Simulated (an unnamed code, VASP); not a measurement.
Given: the input of a run of the unnamed code on TiSi2.

The input input.yaml:

```yaml
crystal:
  lattice:
    - [-1.472872, 1.71213, 4.212083]
    - [1.472872, -1.71213, 4.212083]
    - [1.472872, 1.71213, -4.212083]
  atoms:
    - { symbol: Ti, position: [0.0, 0.0, 0.0] }
    - { symbol: Si, position: [0.670078, 0.670078, 0.0] }
    - { symbol: Si, position: [0.329922, 0.329922, 0.0] }
hamiltonian:
  xc: pbesol
  pseudopotentials: { kind: paw }
kpoints:
  mp_grid: { grid: [12, 12, 12] }
scf:
  occupations: { method: fermi_dirac, width: 0.05 }
output:
  forces: true
  stress: true
  eigenvalues: true
relax:
  f_tol: 0.01
  max_steps: 40
  cell: { stress_tol: 0.05 }
```

Potentials or basis: unnamed-code PAW.

Run with:

```bash
$ dft run input.yaml --threads 2 --pin off --max-ram 5632MiB --backend cpu --events-out ev --progress --plain --runs-dir out
```

Q: Set up the same calculation for VASP 6.6.1. Potentials there: VASP PAW PBE potentials, release 64 (Ti_sv, Si).

A: As run (the cutoff follows the program's own potentials):

Contents of INCAR:

```
SYSTEM = TiSi2
ALGO = Normal ; EDIFF = 1E-6
EDIFFG = -0.01 ; ENCUT = 600
GGA = PS ; IBRION = 2
ISIF = 3 ; ISMEAR = -1
LASPH = .True. ; LCHARG = .False.
LREAL = .False. ; LWAVE = .False.
NELM = 100 ; NSW = 60
PREC = Accurate ; SIGMA = 0.05
```

KPOINTS

```
k-points
0
Gamma
  12 12 12
  0 0 0
```

The input POSCAR:

```
TiSi2
1.0
   -1.4728720000      1.7121300000      4.2120830000
    1.4728720000     -1.7121300000      4.2120830000
    1.4728720000      1.7121300000     -4.2120830000
Ti Si
1 2
Direct
    0.0000000000      0.0000000000      0.0000000000
    0.6700780000      0.6700780000      0.0000000000
    0.3299220000      0.3299220000      0.0000000000
```

Potentials or basis: VASP PAW PBE potentials, release 64 (Ti_sv, Si).

Run with:

```console
$ cat potpaw_PBE.64/Ti_sv/POTCAR potpaw_PBE.64/Si/POTCAR > POTCAR
$ mpirun -np 1 vasp_std > vasp.out
```

Both were run:

|  | VASP | unnamed code | unnamed code less VASP |
| --- | --- | --- | --- |
| gap on the k mesh at the Fermi level, each at its own relaxed structure (eV) | none | none | - |
| relaxed volume (Å³/atom) | 13.82 | 13.81 | -0.006 |
| relaxed length of the cell vector where the two differ most in proportion (Å) | 4.730 | 4.730 | -0.0002 |

VASP's potentials were made for PBE, not for PBEsol. A gap of «none» marks a metal or a gap that the smearing closes.

Noted on the unnamed code's run: the plane-wave basis is chosen anew once the cell has moved, so the energies of steps on either side of that aren't comparable.

Cost of the runs:

|  | unnamed code | VASP |
| --- | --- | --- |
| wall time | 31 s | not given |
| run on | 2 threads | 1 core |
| processor | Intel Xeon Platinum 8259CL (Skylake/Cascade Lake) | Intel Xeon 6975P-C (Granite Rapids) |
| launch command | `dft run input.yaml --threads 2 --pin off --max-ram 5632MiB --backend cpu --events-out ev --progress --plain --runs-dir out` | `mpirun -np 1 vasp_std > vasp.out` |

Each run was timed once on a host shared with other jobs, which can slow it. The unnamed code's time covers its whole relaxation, of 6 steps. The unnamed code was a development build. These times show the scale of the cost.
